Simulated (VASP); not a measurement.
A run of VASP 6.6.1 is set up as follows.

File INCAR:

```
  ALGO = Normal
  EDIFF = 1E-6
  ENCUT = 600
  GGA = PE
  GGA_COMPAT = False
  ISIF = 2
  ISMEAR = 0
  LASPH = True
  LCHARG = False
  LREAL = False
  LWAVE = False
  NBANDS = 41
  NELM = 120
  PREC = Accurate
  SIGMA = 0.2
```

Contents of KPOINTS:

```
k-points
0
Gamma
  3 3 3
```

File POSCAR:

```
Si3C4
1.0
    0.0000000000      4.1133671163      4.1133671163
    4.1133671163      0.0000000000      4.1133671163
    4.1133671163      4.1133671163      0.0000000000
Si C
6 8
Direct
    0.5000000000      0.5000000000      0.5000000000
    0.7500000000      0.7500000000      0.7500000000
    0.1250000000      0.1250000000      0.1250000000
    0.1250000000      0.6250000000      0.1250000000
    0.6250000000      0.1250000000      0.1250000000
    0.1250000000      0.1250000000      0.6250000000
    0.8943003886      0.3685665371      0.3685665371
    0.3685665371      0.8943003886      0.3685665371
    0.3685665371      0.3685665371      0.8943003886
    0.3685665371      0.3685665371      0.3685665371
    0.8814334629      0.3556996114      0.8814334629
    0.8814334629      0.8814334629      0.8814334629
    0.3556996114      0.8814334629      0.8814334629
    0.8814334629      0.8814334629      0.3556996114
```

Potentials or basis: VASP PAW PBE potentials, release 64 (Si, C).

Run with:

```bash
$ cat potpaw_PBE.64/Si/POTCAR potpaw_PBE.64/C/POTCAR > POTCAR
$ mpirun -np 1 vasp_std > vasp.out
```

**Question.** Predict the pressure.

**Answer.** -0.5 GPa.

**Question.** Estimate the largest force.

**Answer.** 0.046 eV/Å.

Forces in eV/Å, atoms in the order of the input:
```
Si   0.000  0.000  0.000
Si   0.000  0.000  0.000
Si   0.000  0.000  0.000
Si   0.000  0.000  0.000
Si   0.000  0.000  0.000
Si   0.000  0.000  0.000
C    0.027 -0.027 -0.027
C   -0.027  0.027 -0.027
C   -0.027 -0.027  0.027
C    0.027  0.027  0.027
C    0.027 -0.027  0.027
C   -0.027 -0.027 -0.027
C   -0.027  0.027  0.027
C    0.027  0.027 -0.027
```

Caveat: the k points lie up to 0.44 Å⁻¹ apart, too coarse for converged energies and pressures of a metal.

The PBE single point behind this (14 atoms in its input) took 87 s on one MPI rank of Intel Xeon (Emerald Rapids). The host was shared, so the time is rough.
